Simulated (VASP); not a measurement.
The system is TiSe.

```
CELL_PARAMETERS angstrom
3.20359 0.00000 0.00000
0.00000 3.20359 0.00000
0.00000 0.00000 3.20359
ATOMIC_POSITIONS crystal
Ti 0.00000 0.00000 0.00000
Se 0.50000 0.50000 0.50000
```

```yaml
Program: VASP 6.6.1
Task: relaxation of cell and atoms
Functional: HSE06
Potentials_or_basis: VASP PAW PBE potentials, release 64 (Ti_sv, Se)
Cutoff: 500 eV
k_mesh: 4 × 4 × 4
Occupations: fermi-dirac, width 0.05 eV
Spin: no spin polarisation
```

At the start: pressure -2.2 GPa; volume 16.44 Å³/atom.

Question: Where does the relaxation end?

Answer: Over 3 steps the energy falls by 2.1 meV/atom and the volume is 16.14 Å³/atom (-1.8 %); space group Pm-3m (No. 221, to 0.1 Å) before and after.

Step by step:
| step | energy change (eV) | largest force (eV/Å) | pressure (GPa) | volume (Å³) |
| --- | --- | --- | --- | --- |
| 1 | 0.0000 | 0.0000 | -2.23 | 32.88 |
| 2 | -0.0012 | 0.0000 | 1.97 | 31.80 |
| 3 | -0.0042 | 0.0000 | 0.03 | 32.29 |

Final structure:
```cif
data_structure
_symmetry_space_group_name_H-M 'P 1'
_symmetry_Int_Tables_number 1
_cell_length_a 3.1843
_cell_length_b 3.1843
_cell_length_c 3.1843
_cell_angle_alpha 90.000
_cell_angle_beta 90.000
_cell_angle_gamma 90.000
_cell_volume 32.29
loop_
_atom_site_label
_atom_site_type_symbol
_atom_site_fract_x
_atom_site_fract_y
_atom_site_fract_z
_atom_site_occupancy
Ti1 Ti 0.00000 0.00000 0.00000 1
Se1 Se 0.50000 0.50000 0.50000 1
```

Caveat: the k points lie up to 0.49 Å⁻¹ apart in the final cell, too coarse for converged energies and pressures of a metal; the PAW data sets were made with another functional, which shifts forces and pressure a little.

The HSE06 cell relaxation behind this (2 atoms in its input) needed 15 min of wall time on one MPI rank of virtual AMD Turin. The command was `mpirun -np 1 vasp_std > vasp.out`. The host was shared with other jobs, which can slow a run.
